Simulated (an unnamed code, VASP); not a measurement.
**BAs in VASP and in the unnamed code**

The input INCAR:

```
PREC = Accurate ; ENCUT = 420
EDIFF = 1E-6 ; ISMEAR = 0
SIGMA = 0.05 ; LREAL = False
LASPH = True ; NELM = 120
ALGO = Normal ; ISIF = 2
LWAVE = False ; LCHARG = True
LDIPOL = True ; IDIPOL = 3
DIPOL = 0.5 0.5 0.394 ; GGA = PE
IVDW = 12 ; LELF = True
LVHAR = True ; LVACPOTAV = True
NBANDS = 16 ; GGA_COMPAT = False
NELMDL = -8
```

Contents of KPOINTS:

```
Automatic mesh
0
Gamma
  9 9 1
```

File POSCAR:

```
BAs
1.0
    3.3752581598      0.0000000000      0.0000000000
   -1.6876290799      2.9230593107      0.0000000000
    0.0000000000      0.0000000000     17.5000000000
B As
2 2
Direct
    0.3333333333      0.6666666667      0.2571428571
    0.3333333333      0.6666666667      0.5302857143
    0.6666666667      0.3333333333      0.2571428571
    0.6666666667      0.3333333333      0.5302857143
```

Input for the unnamed code:

```yaml
crystal:
  lattice:
    - [3.3752581874, 0.0, 0.0]
    - [-1.6876290937, 2.9230593346, 0.0]
    - [0.0, 0.0, 17.5]
  atoms:
    - { symbol: B, position: [0.3333333333, 0.6666666667, 0.2571428571] }
    - { symbol: As, position: [0.6666666667, 0.3333333333, 0.2571428571] }
    - { symbol: B, position: [0.3333333333, 0.6666666667, 0.5302857143] }
    - { symbol: As, position: [0.6666666667, 0.3333333333, 0.5302857143] }
basis:
  ecutwfc: 420
kpoints:
  mp_grid: { grid: [9, 9, 1] }
hamiltonian:
  xc: pbe
  dispersion: d3bj
scf:
  occupations: { method: gaussian, width: 0.05 }
output:
  forces: true
  eigenvalues: true
efield:
  axis: 3
  dipole_correction: true
  ramp_width: 0.04
```

Alike in both runs: task single point; functional PBE; dispersion D3(BJ); k mesh 9 × 9 × 1; occupations gaussian, width 0.05 eV; no spin polarisation.

|  | VASP | unnamed code |
| --- | --- | --- |
| version | VASP 6.6.1 | unnamed code |
| potentials or method | VASP PAW PBE potentials, release 64 (B, As), cutoff 420 eV | scalar-relativistic, plane waves, PAW |
| valence electrons in the cell | 16 | 36 |

|  | VASP | unnamed code | unnamed code less VASP |
| --- | --- | --- | --- |
| gap on the k mesh at the Fermi level (eV) | 0.49 | 0.50 | +0.010 |
| least direct gap on the mesh (eV) | 0.49 | 0.50 | +0.010 |
| rms of the force components (eV/Å) | 0.020 | 0.020 | 0.0000 |

VASP's potentials hold 16 valence electrons a cell and the unnamed code's 36, so a difference there can come from the potentials and not from the codes.

Cost of the runs:

|  | VASP | unnamed code |
| --- | --- | --- |
| wall time | not given | 4.4 s |
| run on | 1 core | 1 thread |
| processor | Intel Xeon 8259CL | Arm Neoverse V2 |
| launch command | `mpirun -np 1 vasp_std > vasp.out` | `dft run input.yaml --threads 1 --pin off --max-ram 3072MiB --backend cpu --events-out ev --progress --plain --runs-dir out` |

Each run was timed once on a shared host, so it is rough. A run may also have computed things that aren't shown. The unnamed code was a development build. These times show the scale of the cost.
